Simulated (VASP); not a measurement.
# Cd (I4/mmm) in VASP: notebook

Cd is run at these levels: PBE; tasks: single point, relaxation of cell and atoms.

Everything below comes from runs of VASP 6.6.1. Logs are shortened: lines on timing, memory, paths and dates and some standing lists are left out, and cuts for length are marked.

**1. The cell of the first run**

The structure is tetragonal, space group I4/mmm (No. 139). The conventional cell has a = 3.960 Å, b = 3.960 Å, c = 2.966 Å, α = 90.00°, β = 90.00°, γ = 90.00°. Within 4.0 Å of Cd (site symmetry 4/mmm) lie 14 Cd at 2.97 to 3.96 Å.

**2. Single point, PBE**

File INCAR:

```
  PREC = Accurate
  ENCUT = 520
  EDIFF = 1E-6
  ISMEAR = 0
  SIGMA = 0.1
  LREAL = False
  LASPH = True
  NELM = 100
  ALGO = Normal
  ISIF = 2
  LWAVE = False
  LCHARG = False
  GGA = PE
  NBANDS = 12
```

File KPOINTS:

```
regular mesh
0
Gamma
  18 18 18
```

File POSCAR:

```
Cd
1.0
   -1.9798953008      1.9798953008      1.4828693909
    1.9798953008     -1.9798953008      1.4828693909
    1.9798953008      1.9798953008     -1.4828693909
Cd
1
Direct
    0.0000000000      0.0000000000      0.0000000000
```

Potentials or basis: VASP PAW PBE potentials, release 64 (Cd).

The run is started by

```console
$ cat potpaw_PBE.64/Cd/POTCAR > POTCAR
$ mpirun -np 1 vasp_std > vasp.out
```

OUTCAR:

```text
PREC = Accurate
   ENCUT = 520
   EDIFF = 1E-6
   ISMEAR = 0
   LREAL = False
   LASPH = True
   NELM = 100
   ISIF = 2
   GGA = PE

 ion  position               nearest neighbor table
   1  0.000  0.000  0.000-

  LATTYP: Found a body centered tetragonal cell.
 ALAT       =     3.9597906016
 C/A-ratio  =     0.7489635388

  Lattice vectors:

 A1 = (  -1.9798953008,   1.9798953008,   1.4828693909)
 A2 = (   1.9798953008,  -1.9798953008,   1.4828693909)
 A3 = (   1.9798953008,   1.9798953008,  -1.4828693909)

Analysis of symmetry for initial positions (statically):
=====================================================================
 Subroutine PRICEL returns:
 Original cell was already a primitive cell.

 Routine SETGRP: Setting up the symmetry group for a
 body centered tetragonal supercell.

 Subroutine GETGRP returns: Found 16 space group operations
 (whereof 16 operations were pure point group operations)
 out of a pool of 16 trial point group operations.

The static configuration has the point symmetry D_4h.

Analysis of symmetry for dynamics (positions and initial velocities):
=====================================================================
 Subroutine PRICEL returns:
 Original cell was already a primitive cell.

 Routine SETGRP: Setting up the symmetry group for a
 body centered tetragonal supercell.

 Subroutine GETGRP returns: Found 16 space group operations
 (whereof 16 operations were pure point group operations)
 out of a pool of 16 trial point group operations.

The dynamic configuration has the point symmetry D_4h.

 Subroutine INISYM returns: Found 16 space group operations
 (whereof 16 operations are pure point group operations),
 and found     1 'primitive' translations

----------------------------------------------------------------------------------------

                                     Primitive cell

  volume of cell :      23.2513

  direct lattice vectors                    reciprocal lattice vectors
    -1.979895301  1.979895301  1.482869391     0.000000000  0.252538606  0.337184113
     1.979895301 -1.979895301  1.482869391     0.252538606  0.000000000  0.337184113
     1.979895301  1.979895301 -1.482869391     0.252538606  0.252538606  0.000000000

  length of vectors
     3.168417970  3.168417970  3.168417970     0.421270547  0.421270547  0.357143522

  position of ions in fractional coordinates (direct lattice)
     0.000000000  0.000000000  0.000000000

  ion indices of the primitive-cell ions
   primitive index   ion index
                 1           1

----------------------------------------------------------------------------------------

 KPOINTS: regular mesh

Automatic generation of k-mesh.
 Grid dimensions read from file:
 generate k-points for:   18   18   18

 Generating k-lattice:

  Cartesian coordinates                     Fractional coordinates (reciprocal lattice)
     0.000000000  0.014029923  0.018732451     0.055555556 -0.000000000  0.000000000
     0.014029923  0.000000000  0.018732451    -0.000000000  0.055555556  0.000000000
     0.014029923  0.014029923  0.000000000     0.000000000  0.000000000  0.055555556

  Length of vectors
     0.023403919  0.023403919  0.019841307

  Shift w.r.t. Gamma in fractional coordinates (k-lattice)
     0.000000000  0.000000000  0.000000000

 Subroutine IBZKPT returns following result:
 ===========================================

 Found    480 irreducible k-points:

 Following reciprocal coordinates:
            Coordinates               Weight
  0.000000  0.000000  0.000000      1.000000
  0.055556 -0.000000  0.000000      8.000000
  0.111111 -0.000000  0.000000      8.000000
  0.166667  0.000000 -0.000000      8.000000
  0.222222  0.000000  0.000000      8.000000
  0.277778  0.000000 -0.000000      8.000000
[... 16 lines left out ...]
 -0.277778  0.055556  0.000000     16.000000
 -0.222222  0.055556  0.000000     16.000000
 [... further k-points ...]
   k-points           NKPTS =    480   k-points in BZ     NKDIM =    480   number of bands    NBANDS=     12
   number of dos      NEDOS =    301   number of ions     NIONS =      1
   total plane-waves  NPLWV =  13824
   dimension x,y,z NGX =    24 NGY =   24 NGZ =   24
   dimension x,y,z NGXF=    48 NGYF=   48 NGZF=   48
   ions per type =               1
   NGX,Y,Z   is equivalent  to a cutoff of  12.59, 12.59, 12.59 a.u.
   NGXF,Y,Z  is equivalent  to a cutoff of  25.19, 25.19, 25.19 a.u.
 SYSTEM =  unknown system
   PREC   = accura    normal or accurate (medium, high low for compatibility)
   ISTART =      0    job   : 0-new  1-cont  2-samecut
   ICHARG =      2    charge: 1-file 2-atom 10-const
   ISPIN  =      1    spin polarized calculation?
   LNONCOLLINEAR =      F non collinear calculations
   LSORBIT =      F    spin-orbit coupling
   LASPH  =      T    aspherical Exc in radial PAW
   ENCUT  =  520.0 eV  38.22 Ry    6.18 a.u.   5.89  5.89  5.89*2*pi/ulx,y,z
   NELM   =    100;   NELMIN=  2; NELMDL= -5     # of ELM steps
   EDIFF  = 0.1E-05   stopping-criterion for ELM
   LREAL  =      F    real-space projection
   EDIFFG = 0.1E-04   stopping-criterion for IOM
   NSW    =      0    number of steps for IOM
   IBRION =     -1    ionic relax: 0-MD 1-quasi-New 2-CG
   NFREE  =      0    steps in history (QN), initial steepest desc. (CG)
   ISIF   =      2    stress and relaxation
   ISYM   =      2    0-nonsym 1-usesym 2-fastsym
   POTIM  = 0.5000    time-step for ionic-motion
   TEBEG  =    0.0;   TEEND  =   0.0 temperature during run
   PSTRESS=    0.0 pullay stress
   NELECT =      12.0000    total number of electrons
   NUPDOWN=      -1.0000    fix difference up-down
   EMIN   =  10.00;   EMAX   =-10.00  energy-range for DOS
   EFERMI =   0.00;   METHOD = LEGACY
   ISMEAR =     0;   SIGMA  =   0.10  broadening in eV -4-tet -1-fermi 0-gaus
   EFERMI_NEDOS =   21; number of points for ismear=-14 and -15
   IALGO  =     38    algorithm
   IMIX   =      4    mixing-type and parameters
     AMIX     =   0.40;   BMIX     =  1.00
     AMIX_MAG =   1.60;   BMIX_MAG =  1.00
  volume/ion in A,a.u.               =      23.25       156.91
  Fermi-wavevector in a.u.,A,eV,Ry     =   1.313166  2.481523 23.461936  1.724404
  Thomas-Fermi vector in A             =   2.443507
   LORBIT       =      0    0 simple, 1 ext, 2 COOP (PROOUT), +10 PAW based schemes
   GGA     = PE    functional components
   LHFCALC =     F    Hartree Fock is set to
   AEXX    =    0.0000 exact exchange contribution
   IVDW    =     0    specifies the selected vdW correction
   LEPSILON=     F    determine dielectric tensor
   LRPA    =     F    only Hartree local field effects (RPA)
 non-spin polarized calculation
 Gauss-broadening in eV      SIGMA  =   0.10
  energy-cutoff  :      520.00
  volume of cell :       23.25
 maximum number of plane-waves:       654
   NGX = 11   NGY = 11   NGZ = 11

 number of electron      12.0000000 magnetization

 Free energy of the ion-electron system (eV)
  ---------------------------------------------------
  ext. energy  EPLUGINS =         0.00000000
  ---------------------------------------------------
  free energy    TOTEN  =        -0.74572257 eV

  energy without entropy =       -0.74393604  energy(sigma->0) =       -0.74482930

 E-fermi :   2.3902     XC(G=0): -10.6348

 val. band max:        2.3682257208   @ k =  -0.2222  -0.3889   0.1111
 cond. band min:       2.3960930927   @ k =   0.5000   0.5000   0.3889
 fundamental gap:      0.0278673719
 Fermi energy:         2.3902341565

 k-point     1 :       0.0000    0.0000    0.0000
  band No.  band energies     occupation
      1      -6.9721      2.00000
      2      -6.7758      2.00000
      3      -6.3355      2.00000
      4      -6.3355      2.00000
      5      -6.0026      2.00000
      6      -5.9124      2.00000
      7      13.6691      0.00000
      8      13.6691      0.00000
      9      17.4271      0.00000
     10      17.9356      0.00000
     11      20.6951      0.00000
     12      20.6951      0.00000

 k-point     2 :       0.0556   -0.0000    0.0000
  band No.  band energies     occupation
      1      -6.9563      2.00000
      2      -6.7416      2.00000
      3      -6.3474      2.00000
      4      -6.3441      2.00000
      5      -6.0120      2.00000
      6      -5.8291      2.00000
      7      13.4899      0.00000
      8      13.5216      0.00000
      9      17.7145      0.00000
     10      18.1309      0.00000
     11      19.6444      0.00000
     12      20.1599      0.00000

 k-point     3 :       0.1111   -0.0000    0.0000
  band No.  band energies     occupation
      1      -6.9168      2.00000
      2      -6.6538      2.00000
      3      -6.3884      2.00000
      4      -6.3617      2.00000
      5      -6.0376      2.00000
      6      -5.5600      2.00000
      7      13.0649      0.00000
      8      13.1600      0.00000
      9      17.2394      0.00000
     10      18.3628      0.00000
     11      18.6239      0.00000
     12      19.2028      0.00000
[... 286 lines left out ...]
 k-point    23 :      -0.2778    0.0556    0.0000
  band No.  band energies     occupation
      1      -6.8854      2.00000
      2      -6.6870      2.00000
      3      -6.3120      2.00000
      4      -6.2361      2.00000
      5      -6.1233      2.00000
      6      -4.0374      2.00000
      7      10.3404      0.00000
      8      11.6079      0.00000
      9      12.4223      0.00000
     10      16.3456      0.00000
     11      18.2901      0.00000
     12      21.2596      0.00000

 k-point    24 :      -0.2222    0.0556    0.0000
  band No.  band energies     occupation
      1      -6.8719      2.00000
      2      -6.6147      2.00000
      3      -6.4184      2.00000
      4      -6.3092      2.00000
      5      -6.0920      2.00000
      6      -4.7857      2.00000
      7      10.8304      0.00000
      8      12.8652      0.00000
      9      14.0113      0.00000
     10      17.2586      0.00000
     11      19.2496      0.00000
     12      20.1187      0.00000

 [... further k-points ...]

------------------------ aborting loop because EDIFF is reached ----------------------------------------

  FORCE on cell =-STRESS in cart. coord.  units (eV):
  Direction    XX          YY          ZZ          XY          YZ          ZX
  --------------------------------------------------------------------------------------
  -------------------------------------------------------------------------------------
  Total        0.0292828      0.0292828      0.0476053      0.0000000      0.0000000      0.0000000
  in kB        2.0177928      2.0177928      3.2803358      0.0000000      0.0000000      0.0000000
  external PRESSURE =       2.4386405 kB  Pullay stress =       0.0000000 kB

 VOLUME and BASIS-vectors are now :
 -----------------------------------------------------------------------------
  energy-cutoff  :      520.00
  volume of cell :       23.25
      direct lattice vectors                 reciprocal lattice vectors
    -1.979895301  1.979895301  1.482869391     0.000000000  0.252538606  0.337184113
     1.979895301 -1.979895301  1.482869391     0.252538606  0.000000000  0.337184113
     1.979895301  1.979895301 -1.482869391     0.252538606  0.252538606  0.000000000

 POSITION                                       TOTAL-FORCE (eV/Angst)
 -----------------------------------------------------------------------------------
      0.00000      0.00000      0.00000         0.000000     -0.000000      0.000000
 -----------------------------------------------------------------------------------
    total drift:                                0.000000      0.000000     -0.000000

  FREE ENERGIE OF THE ION-ELECTRON SYSTEM (eV)
  ---------------------------------------------------
  free  energy   TOTEN  =        -0.7457225655 eV

  energy  without entropy=       -0.7439360392  energy(sigma->0) =       -0.74482930
```

Wall time 50 s (1 thread of Intel Xeon 6975P-C (Granite Rapids), shared host); peak memory 0.24 GiB.

What came out:

```yaml
Free_energy: -0.7457 eV
Pressure: 0.2 GPa
Band_gap_on_the_k_mesh: zero (bands 6 and 7 overlap by 5.27 eV)
```

**3. Relaxation of cell and atoms, PBE**

This run uses another cell than the first one, of 23.31 Å³/atom.

File INCAR:

```
  PREC = Accurate
  ENCUT = 600
  EDIFF = 1E-7
  ISMEAR = 0
  SIGMA = 0.1
  LREAL = False
  LASPH = True
  NELM = 100
  ALGO = Normal
  ISIF = 3
  LWAVE = False
  LCHARG = False
  GGA = PE
  IBRION = 2
  NSW = 80
  EDIFFG = -0.01
```

KPOINTS is that of step 2.

File POSCAR:

```
Cd
1.0
   -1.9922792256      1.9922792256      1.4682856781
    1.9922792256     -1.9922792256      1.4682856781
    1.9922792256      1.9922792256     -1.4682856781
Cd
1
Direct
    0.0000000000      0.0000000000      0.0000000000
```

Potentials or basis: VASP PAW PBE potentials, release 64 (Cd).

The run is started by

```console
$ cat potpaw_PBE.64/Cd/POTCAR > POTCAR
$ mpirun -np 1 vasp_std > vasp.out
```

It took 5.4 min on 1 thread of Intel Xeon 6975P-C (Granite Rapids), shared host; peak memory 0.28 GiB.

The run converged. Its results:

```
Free energy                           : -0.7454 eV
Relaxed volume                        : 23.33 Å³/atom
Relaxed cell                          : a = 3.172 Å, b = 3.172 Å, c = 3.172 Å, α = 102.67°, β = 102.67°, γ = 124.16°
Space group after relaxing (to 0.1 Å) : I4/mmm (No. 139)
Energy gained by relaxing             : 1.0 meV/atom
Ionic steps                           : 5
Pressure after relaxing               : 0.0 GPa
Band gap on the k mesh                : zero (bands 6 and 7 overlap by 5.25 eV)
```

Step by step:
```tsv
step	energy change (eV)	largest force (eV/Å)	pressure (GPa)	volume (Å³)
1	0.0000	0.0000	0.28	23.31
2	-0.0008	0.0000	-0.12	23.45
3	-0.0008	0.0000	-0.23	23.49
4	-0.0010	0.0000	-0.09	23.39
5	-0.0010	0.0000	0.00	23.33
```

Final structure:
```
Cd
1.0
    -1.98158    1.98158    1.48508
     1.98158   -1.98158    1.48508
     1.98158    1.98158   -1.48508
Cd
1
Direct
  0.00000 0.00000 0.00000
```

Levels at points of the mesh, in eV from the Fermi level:
| k point | band 3 | band 4 | band 5 | band 6 | band 7 | band 8 | band 9 | band 10 |
| --- | --- | --- | --- | --- | --- | --- | --- | --- |
| (0.00, 0.00, 0.00) | -8.72 | -8.72 | -8.39 | -8.28 | 11.27 | 11.27 | 15.01 | 15.52 |
| (0.50, 0.00, 0.00) | -8.61 | -8.24 | -8.10 | -1.22 | 0.34 | 8.00 | 8.50 | 12.16 |
| (0.50, 0.50, 0.00) | -8.83 | -8.65 | -8.17 | -2.52 | -2.50 | 13.67 | 14.25 | 16.03 |
| (0.50, 0.50, 0.50) | -8.22 | -8.22 | -8.15 | 1.44 | 1.44 | 2.88 | 6.11 | 9.10 |

The gap in the log of VASP goes by the Fermi energy; the results here count the filled bands.